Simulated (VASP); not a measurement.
A run of VASP 6.6.1 is set up as follows.

File INCAR:

```
PREC = Accurate
ENCUT = 520
EDIFF = 1E-6
ISMEAR = -1
SIGMA = 0.05
LREAL = False
LASPH = True
NELM = 100
ALGO = Normal
ISIF = 2
LWAVE = False
LCHARG = False
NBANDS = 11
```

Contents of KPOINTS:

```
regular mesh
0
Gamma
  13 13 13
```

The input POSCAR:

```
Sr
1.0
    0.0000000000      2.8472169528      2.8472169528
    2.8472169528      0.0000000000      2.8472169528
    2.8472169528      2.8472169528      0.0000000000
Sr
1
Direct
    0.0000000000      0.0000000000      0.0000000000
```

Potentials or basis: VASP PAW LDA potentials, release 64 (Sr_sv).

Run with:

```console
$ cat potpaw_LDA.64/Sr_sv/POTCAR > POTCAR
$ mpirun -np 1 vasp_std > vasp.out
```

Task: What does it give for the pressure?

Result: 0.8 GPa.

Timing: the LDA single point behind this took 41 s (wall time) on one MPI rank of virtual AMD Turin. The host was shared with other jobs, which can slow a run.
